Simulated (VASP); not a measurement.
Wanted: the native input for a VASP 6.6.1 run.

```
Task                   : relaxation of shape and atoms at fixed volume
Functional             : PBE
Potentials or basis    : VASP PAW PBE potentials, release 64 (Ni, Ru_pv, N)
Cutoff                 : 600 eV
k mesh                 : 8 × 8 × 6
Occupations            : gaussian, width 0.1 eV
Spin                   : no spin polarisation
Dipole correction      : no
Further INCAR settings : ALGO = Normal; EDIFF = 1e-06; IBRION = 2; EDIFFG = -0.01; NSW = 50; ISIF = 4
```

The structure of Ni3RuN3 lies in POSCAR:

```
Ni3RuN3
1.0
    3.6592350524      0.0000000000      0.0000000000
    0.0000000000      3.6592350524      0.0000000000
    0.0000000000      0.0000000000      4.9033963708
Ni Ru N
3 1 3
Direct
    0.0000000000      0.5000000000      0.4505216815
    0.5000000000      0.0000000000      0.4505216815
    0.5000000000      0.5000000000      0.8242416759
    0.0000000000      0.0000000000      0.0414238592
    0.0000000000      0.5000000000      0.8452936820
    0.5000000000      0.0000000000      0.8452936820
    0.0000000000      0.0000000000      0.4144067481
```

One way to write it, as run:

INCAR

```
SYSTEM = Ni3RuN3
PREC = Accurate ; ENCUT = 600
EDIFF = 1E-6 ; ISMEAR = 0
SIGMA = 0.1 ; LREAL = .False.
LASPH = .True. ; NELM = 100
ALGO = Normal ; ISIF = 4
LWAVE = .False. ; LCHARG = .False.
GGA = PE ; IBRION = 2
NSW = 50 ; EDIFFG = -0.01
```

KPOINTS

```
Automatic mesh
0
Gamma
  8 8 6
  0 0 0
```

Potentials or basis: VASP PAW PBE potentials, release 64 (Ni, Ru_pv, N).

Command:

```console
$ cat potpaw_PBE.64/Ni/POTCAR potpaw_PBE.64/Ru_pv/POTCAR potpaw_PBE.64/N/POTCAR > POTCAR
$ mpirun -np 1 vasp_std > vasp.out
```

It gave:

```
Energy gained by relaxing    : 2.4 meV/atom
Ionic steps                  : 12
Pressure after relaxing      : 22.6 GPa
Largest force after relaxing : 0.009 eV/Å
Band gap on the k mesh       : zero (an odd number of electrons rules out a gap without spin polarisation)
```

Caveat: an odd number of electrons without spin polarisation forces a metal; a magnetic or distorted state may lie lower; the run has no spin polarisation.

Wall time 18 min on 1 thread of Intel(R) Xeon(R) Platinum 8259CL CPU @ 2.50GHz (Skylake/Cascade Lake), with other jobs on the host, peak memory 0.29 GiB.
